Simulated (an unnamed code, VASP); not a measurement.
Two plane-wave programs on Ta4O

```xyz
5
Lattice="5.3733 0.0000 0.0000 -2.6866 4.6534 0.0000 0.0000 0.0000 3.7841" Properties=species:S:1:pos:R:3 pbc="T T T"
Ta    2.6866    0.0000    1.8920
Ta   -1.3433    2.3267    1.8920
Ta    1.3433    2.3267    1.8920
Ta    0.0000    0.0000    0.0000
O     0.0000    0.0000    1.8920
```

Alike in both runs: functional PBE; k mesh 12 × 12 × 10; occupations gaussian, width 0.1 eV; no spin polarisation.

The unnamed code relaxed the structure, and its values are those at the end. VASP's run is a single point on that final structure, the one shown.

|  | VASP | unnamed code |
| --- | --- | --- |
| version | VASP 6.6.1 | unnamed code |
| potentials or method | VASP PAW PBE potentials, release 64 (Ta_pv, O) | scalar-relativistic, plane waves, PAW |
| plane-wave cutoff (eV) | 520 | 420 |
| valence electrons in the cell | 50 | 58 |

|  | VASP | unnamed code | unnamed code less VASP |
| --- | --- | --- | --- |
| gap on the k mesh at the Fermi level (eV) | none | none | - |
| pressure (GPa) | 0.3 | 0.0 | -0.25 |

A gap of «none» marks a metal or a gap that the smearing closes. The functional is the same, so the differences come from potentials, cutoffs and numerics. VASP's potentials hold 50 valence electrons a cell and the unnamed code's 58, so a difference there can come from the potentials and not from the codes.

Spin-orbit coupling is off throughout.

Time and hardware:

|  | unnamed code | VASP |
| --- | --- | --- |
| wall time | 31 s | not given |
| run on | 1 thread | 1 core |
| processor | AMD EPYC 9R45 (Zen 5) | Intel Xeon 8259CL |
| launch command | `dft run input.yaml --threads 1 --pin off --max-ram 2560MiB --backend cpu --events-out ev --progress --plain --runs-dir out` | `mpirun -np 1 vasp_std > vasp.out` |

Each time is that of a single run on a shared host, so it is rough. The unnamed code's time covers its whole relaxation, of 4 steps. The unnamed code was a development build.
